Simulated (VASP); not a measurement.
# Si4Br3 (P4/mmm) in VASP: single point with PBE

Aim: the single point of Si4Br3 with PBE.

Program: VASP 6.6.1. These are calculated values, not measurements. Logs are shortened: lines on timing, memory, paths and dates and some standing lists are left out, and cuts for length are marked.

## (1) The cell of the first run

It takes space group P4/mmm (No. 123, tetragonal). Conventional cell: a = 5.676 Å, b = 5.676 Å, c = 5.564 Å, α = 90.00°, β = 90.00°, γ = 90.00°. Within 3.1 Å of Si (site symmetry m2m) lie 3 Si at 2.31 to 2.40 Å and 2 Br at 3.03 Å. Within 3.7 Å of Br (site symmetry mmm) lie 2 Br at 2.84 Å and 4 Si at 3.03 Å. Br (site symmetry 4/mmm) has 4 Br at 2.84 Å within 3.7 Å.

The cell was generated, and may not be a known phase.

## (2) Single point, PBE

Contents of INCAR:

```
PREC = Accurate
ENCUT = 500
EDIFF = 1E-6
ISMEAR = 0
SIGMA = 0.2
LREAL = F
LASPH = T
NELM = 120
ALGO = Normal
ISIF = 2
LWAVE = F
LCHARG = F
GGA = PE
NBANDS = 28
GGA_COMPAT = F
```

Contents of KPOINTS:

```
Automatic mesh
0
Gamma
  3 3 3
```

Contents of POSCAR:

```
Si4Br3
1.0
    5.6764861840      0.0000000000      0.0000000000
    0.0000000000      5.6764861840      0.0000000000
    0.0000000000      0.0000000000      5.5635485397
Si Br
4 3
Direct
    0.2883401108      0.0000000000      0.5000000000
    0.7116598892      0.0000000000      0.5000000000
    0.0000000000      0.2883401108      0.5000000000
    0.0000000000      0.7116598892      0.5000000000
    0.0000000000      0.5000000000      0.0000000000
    0.5000000000      0.0000000000      0.0000000000
    0.5000000000      0.5000000000      0.0000000000
```

Potentials or basis: VASP PAW PBE potentials, release 64 (Si, Br).

The run is started by

```bash
$ cat potpaw_PBE.64/Si/POTCAR potpaw_PBE.64/Br/POTCAR > POTCAR
$ mpirun -np 1 vasp_std > vasp.out
```

OUTCAR:

```text
PREC = Accurate
   ENCUT = 500
   EDIFF = 1E-6
   ISMEAR = 0
   LREAL = F
   LASPH = T
   NELM = 120
   ISIF = 2
   GGA = PE

 ion  position               nearest neighbor table
   1  0.288  0.000  0.500-   3 2.31   4 2.31   2 2.40
   2  0.712  0.000  0.500-   3 2.31   4 2.31   1 2.40
   3  0.000  0.288  0.500-   1 2.31   2 2.31   4 2.40
   4  0.000  0.712  0.500-   1 2.31   2 2.31   3 2.40
   5  0.000  0.500  0.000-
   6  0.500  0.000  0.000-
   7  0.500  0.500  0.000-

  LATTYP: Found a simple tetragonal cell.
 ALAT       =     5.6764861840
 C/A-ratio  =     0.9801043039

  Lattice vectors:

 A1 = (   5.6764861840,   0.0000000000,   0.0000000000)
 A2 = (   0.0000000000,   5.6764861840,   0.0000000000)
 A3 = (   0.0000000000,   0.0000000000,   5.5635485397)

Analysis of symmetry for initial positions (statically):
=====================================================================
 Subroutine PRICEL returns:
 Original cell was already a primitive cell.

 Routine SETGRP: Setting up the symmetry group for a
 simple tetragonal supercell.

 Subroutine GETGRP returns: Found 16 space group operations
 (whereof 16 operations were pure point group operations)
 out of a pool of 16 trial point group operations.

The static configuration has the point symmetry D_4h.

Analysis of symmetry for dynamics (positions and initial velocities):
=====================================================================
 Subroutine PRICEL returns:
 Original cell was already a primitive cell.

 Routine SETGRP: Setting up the symmetry group for a
 simple tetragonal supercell.

 Subroutine GETGRP returns: Found 16 space group operations
 (whereof 16 operations were pure point group operations)
 out of a pool of 16 trial point group operations.

The dynamic configuration has the point symmetry D_4h.

 Subroutine INISYM returns: Found 16 space group operations
 (whereof 16 operations are pure point group operations),
 and found     1 'primitive' translations

----------------------------------------------------------------------------------------

                                     Primitive cell

  volume of cell :     179.2714

  direct lattice vectors                    reciprocal lattice vectors
     5.676486184  0.000000000  0.000000000     0.176165319  0.000000000  0.000000000
     0.000000000  5.676486184  0.000000000     0.000000000  0.176165319  0.000000000
     0.000000000  0.000000000  5.563548540     0.000000000  0.000000000  0.179741399

  length of vectors
     5.676486184  5.676486184  5.563548540     0.176165319  0.176165319  0.179741399

  position of ions in fractional coordinates (direct lattice)
     0.288340111  0.000000000  0.500000000
     0.711659889  0.000000000  0.500000000
     0.000000000  0.288340111  0.500000000
     0.000000000  0.711659889  0.500000000
     0.000000000  0.500000000  0.000000000
     0.500000000  0.000000000  0.000000000
     0.500000000  0.500000000  0.000000000

  ion indices of the primitive-cell ions
   primitive index   ion index
                 1           1
                 2           2
                 3           3
                 4           4
                 5           5
                 6           6
                 7           7

----------------------------------------------------------------------------------------

 KPOINTS: Automatic mesh

Automatic generation of k-mesh.
 Grid dimensions read from file:
 generate k-points for:    3    3    3

 Generating k-lattice:

  Cartesian coordinates                     Fractional coordinates (reciprocal lattice)
     0.058721773  0.000000000  0.000000000     0.333333333  0.000000000  0.000000000
     0.000000000  0.058721773  0.000000000     0.000000000  0.333333333  0.000000000
     0.000000000  0.000000000  0.059913800     0.000000000  0.000000000  0.333333333

  Length of vectors
     0.058721773  0.058721773  0.059913800

  Shift w.r.t. Gamma in fractional coordinates (k-lattice)
     0.000000000  0.000000000  0.000000000

 Subroutine IBZKPT returns following result:
 ===========================================

 Found      6 irreducible k-points:

 Following reciprocal coordinates:
            Coordinates               Weight
  0.000000  0.000000  0.000000      1.000000
  0.333333  0.000000  0.000000      4.000000
  0.333333  0.333333  0.000000      4.000000
  0.000000  0.000000  0.333333      2.000000
  0.333333  0.000000  0.333333      8.000000
  0.333333  0.333333  0.333333      8.000000
   k-points           NKPTS =      6   k-points in BZ     NKDIM =      6   number of bands    NBANDS=     28
   number of dos      NEDOS =    301   number of ions     NIONS =      7
   total plane-waves  NPLWV =  74088
   dimension x,y,z NGX =    42 NGY =   42 NGZ =   42
   dimension x,y,z NGXF=    84 NGYF=   84 NGZF=   84
   ions per type =               4   3
   NGX,Y,Z   is equivalent  to a cutoff of  12.30, 12.30, 12.55 a.u.
   NGXF,Y,Z  is equivalent  to a cutoff of  24.60, 24.60, 25.10 a.u.
 SYSTEM =  unknown system
   PREC   = accura    normal or accurate (medium, high low for compatibility)
   ISTART =      0    job   : 0-new  1-cont  2-samecut
   ICHARG =      2    charge: 1-file 2-atom 10-const
   ISPIN  =      1    spin polarized calculation?
   LNONCOLLINEAR =      F non collinear calculations
   LSORBIT =      F    spin-orbit coupling
   LASPH  =      T    aspherical Exc in radial PAW
   ENCUT  =  500.0 eV  36.75 Ry    6.06 a.u.  10.35 10.35 10.14*2*pi/ulx,y,z
   NELM   =    120;   NELMIN=  2; NELMDL= -5     # of ELM steps
   EDIFF  = 0.1E-05   stopping-criterion for ELM
   LREAL  =      F    real-space projection
   EDIFFG = 0.1E-04   stopping-criterion for IOM
   NSW    =      0    number of steps for IOM
   IBRION =     -1    ionic relax: 0-MD 1-quasi-New 2-CG
   NFREE  =      0    steps in history (QN), initial steepest desc. (CG)
   ISIF   =      2    stress and relaxation
   ISYM   =      2    0-nonsym 1-usesym 2-fastsym
   POTIM  = 0.5000    time-step for ionic-motion
   TEBEG  =    0.0;   TEEND  =   0.0 temperature during run
   PSTRESS=    0.0 pullay stress
   NELECT =      37.0000    total number of electrons
   NUPDOWN=      -1.0000    fix difference up-down
   EMIN   =  10.00;   EMAX   =-10.00  energy-range for DOS
   EFERMI =   0.00;   METHOD = LEGACY
   ISMEAR =     0;   SIGMA  =   0.20  broadening in eV -4-tet -1-fermi 0-gaus
   EFERMI_NEDOS =   21; number of points for ismear=-14 and -15
   IALGO  =     38    algorithm
   IMIX   =      4    mixing-type and parameters
     AMIX     =   0.40;   BMIX     =  1.00
     AMIX_MAG =   1.60;   BMIX_MAG =  1.00
  volume/ion in A,a.u.               =      25.61       172.83
  Fermi-wavevector in a.u.,A,eV,Ry     =   0.967472  1.828257 12.735080  0.936002
  Thomas-Fermi vector in A             =   2.097361
   LORBIT       =      0    0 simple, 1 ext, 2 COOP (PROOUT), +10 PAW based schemes
   GGA     = PE    functional components
   LHFCALC =     F    Hartree Fock is set to
   AEXX    =    0.0000 exact exchange contribution
   IVDW    =     0    specifies the selected vdW correction
   LEPSILON=     F    determine dielectric tensor
   LRPA    =     F    only Hartree local field effects (RPA)
 non-spin polarized calculation
 Gauss-broadening in eV      SIGMA  =   0.20
  energy-cutoff  :      500.00
  volume of cell :      179.27
 maximum number of plane-waves:      4577
 NGX is ok and might be reduce to    42

 number of electron      36.9999993 magnetization

 Free energy of the ion-electron system (eV)
  ---------------------------------------------------
  ext. energy  EPLUGINS =         0.00000000
  ---------------------------------------------------
  free energy    TOTEN  =       -24.13779406 eV

  energy without entropy =      -24.05807806  energy(sigma->0) =      -24.09793606

 E-fermi :   4.1883     XC(G=0):  -8.7137

 val. band max:        3.7536595856   @ k =   0.0000   0.0000   0.0000
 cond. band min:       4.3082973563   @ k =   0.3333   0.3333   0.3333
 fundamental gap:      0.5546377707
 Fermi energy:         4.1883168171

 k-point     1 :       0.0000    0.0000    0.0000
  band No.  band energies     occupation
      1     -12.5944      2.00000
      2     -11.6151      2.00000
      3     -10.3066      2.00000
      4      -7.4363      2.00000
      5      -3.4913      2.00000
      6      -3.3730      2.00000
[... 20 lines left out ...]
     27       9.3116      0.00000
     28       9.3116      0.00000

 k-point     2 :       0.3333    0.0000    0.0000
  band No.  band energies     occupation
      1     -12.3830      2.00000
      2     -11.7295      2.00000
      3     -10.5633      2.00000
      4      -7.2162      2.00000
      5      -4.9430      2.00000
      6      -3.1820      2.00000
[... 20 lines left out ...]
     27       8.6552      0.00000
     28       9.0752      0.00000

 k-point     3 :       0.3333    0.3333    0.0000
  band No.  band energies     occupation
      1     -12.1359      2.00000
      2     -11.7523      2.00000
      3     -10.9477      2.00000
      4      -6.9637      2.00000
      5      -4.9687      2.00000
      6      -4.7195      2.00000
[... 20 lines left out ...]
     27       8.7126      0.00000
     28       9.4531      0.00000

 k-point     4 :       0.0000    0.0000    0.3333
  band No.  band energies     occupation
      1     -12.5587      2.00000
      2     -11.5875      2.00000
      3     -10.2801      2.00000
      4      -7.7257      2.00000
      5      -4.1853      2.00000
      6      -3.1731      2.00000
[... 20 lines left out ...]
     27       8.6955      0.00000
     28       8.8827      0.00000

 k-point     5 :       0.3333    0.0000    0.3333
  band No.  band energies     occupation
      1     -12.3520      2.00000
      2     -11.6939      2.00000
      3     -10.5453      2.00000
      4      -7.4349      2.00000
      5      -5.3812      2.00000
      6      -3.1010      2.00000
[... 20 lines left out ...]
     27       8.8497      0.00000
     28       9.2076      0.00000

 k-point     6 :       0.3333    0.3333    0.3333
  band No.  band energies     occupation
      1     -12.1048      2.00000
      2     -11.7175      2.00000
      3     -10.9328      2.00000
      4      -7.0931      2.00000
      5      -5.4340      2.00000
      6      -5.0115      2.00000
[... 20 lines left out ...]
     27       9.0446      0.00000
     28       9.2574      0.00000

------------------------ aborting loop because EDIFF is reached ----------------------------------------

  FORCE on cell =-STRESS in cart. coord.  units (eV):
  Direction    XX          YY          ZZ          XY          YZ          ZX
  --------------------------------------------------------------------------------------
  -------------------------------------------------------------------------------------
  Total        0.5168824      0.5168824     -0.4811668      0.0000000      0.0000000     -0.0000000
  in kB        4.6194610      4.6194610     -4.3002645      0.0000000      0.0000000     -0.0000000
  external PRESSURE =       1.6462192 kB  Pullay stress =       0.0000000 kB

 VOLUME and BASIS-vectors are now :
 -----------------------------------------------------------------------------
  energy-cutoff  :      500.00
  volume of cell :      179.27
      direct lattice vectors                 reciprocal lattice vectors
     5.676486184  0.000000000  0.000000000     0.176165319  0.000000000  0.000000000
     0.000000000  5.676486184  0.000000000     0.000000000  0.176165319  0.000000000
     0.000000000  0.000000000  5.563548540     0.000000000  0.000000000  0.179741399

 POSITION                                       TOTAL-FORCE (eV/Angst)
 -----------------------------------------------------------------------------------
      1.63676      0.00000      2.78177        -0.033526      0.000000      0.000000
      4.03973      0.00000      2.78177         0.033526      0.000000      0.000000
      0.00000      1.63676      2.78177         0.000000     -0.033526     -0.000000
      0.00000      4.03973      2.78177         0.000000      0.033526     -0.000000
      0.00000      2.83824      0.00000         0.000000      0.000000      0.000000
      2.83824      0.00000      0.00000         0.000000      0.000000      0.000000
      2.83824      2.83824      0.00000         0.000000      0.000000      0.000000
 -----------------------------------------------------------------------------------
    total drift:                                0.000000     -0.000000     -0.000000

  FREE ENERGIE OF THE ION-ELECTRON SYSTEM (eV)
  ---------------------------------------------------
  free  energy   TOTEN  =       -24.1377940623 eV

  energy  without entropy=      -24.0580780554  energy(sigma->0) =      -24.09793606
```

It took 40 s on 1 thread of Intel Xeon 8481C, shared host; peak memory 0.25 GiB.

Results:

```yaml
Free_energy: -24.1378 eV
Pressure: 0.2 GPa
Largest_force: 0.034 eV/Å
Band_gap_on_the_k_mesh: zero (an odd number of electrons rules out a gap without spin polarisation)
```

Forces in eV/Å, atoms in the order of the input:
```
Si  -0.034  0.000  0.000
Si   0.034  0.000  0.000
Si   0.000 -0.034  0.000
Si   0.000  0.034  0.000
Br   0.000  0.000  0.000
Br   0.000  0.000  0.000
Br   0.000  0.000  0.000
```

Caveat: the k points lie up to 0.38 Å⁻¹ apart, too coarse for converged energies and pressures of a metal; an odd number of electrons without spin polarisation forces a metal; a magnetic or distorted state may lie lower.

The gap in the log of VASP goes by the Fermi energy; the results here count the filled bands.